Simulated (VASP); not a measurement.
Set up this calculation in VASP 6.6.1, as the native input.

| Item | Value |
| --- | --- |
| Task | single point |
| Functional | PBE |
| Potentials or basis | VASP PAW PBE potentials, release 64 (Co, Al) |
| Cutoff | 520 eV |
| k mesh | 13 × 9 × 9 |
| Occupations | fermi-dirac, width 0.1 eV |
| Spin | no spin polarisation |
| Dipole correction | no |
| Further INCAR settings | ALGO = Normal; EDIFF = 1e-06; NBANDS = 20 |

The structure of AlCo (CsCl type) lies in POSCAR:

```
AlCo
1.0
    0.0000000000      0.0000000000      2.8528193276
    2.8528193276     -2.8528193276      0.0000000000
    2.8528193276      2.8528193276      0.0000000000
Co Al
2 2
Direct
    0.0000000000      0.0000000000      0.0000000000
    0.0000000000      0.5000000000      0.5000000000
    0.5000000000      0.5000000000      0.0000000000
    0.5000000000      0.0000000000      0.5000000000
```

These files were run (other wordings do the same):

INCAR

```
SYSTEM = AlCo
PREC = Accurate ; ENCUT = 520
EDIFF = 1E-6 ; ISMEAR = -1
SIGMA = 0.1 ; LREAL = .FALSE.
LASPH = .TRUE. ; NELM = 60
ALGO = Normal ; ISIF = 2
LWAVE = .FALSE. ; LCHARG = .TRUE.
GGA = PE ; LELF = .TRUE.
LVHAR = .TRUE. ; NBANDS = 20
```

KPOINTS

```
Automatic mesh
0
G
  13 9 9
  0 0 0
```

Potentials or basis: VASP PAW PBE potentials, release 64 (Co, Al).

Command:

```sh
$ cat potpaw_PBE.64/Co/POTCAR potpaw_PBE.64/Al/POTCAR > POTCAR
$ mpirun -np 1 vasp_std > vasp.out
```

Results of the run:

```json
{
  "Pressure": "0.0 GPa",
  "Band gap on the k mesh": "zero (bands 12 and 13 overlap by 1.01 eV)"
}
```

Caveat: the run has no spin polarisation.

Wall time 44 s on 1 thread of Intel(R) Xeon(R) Platinum 8488C (Sapphire Rapids), on a shared host, peak memory 0.21 GiB.
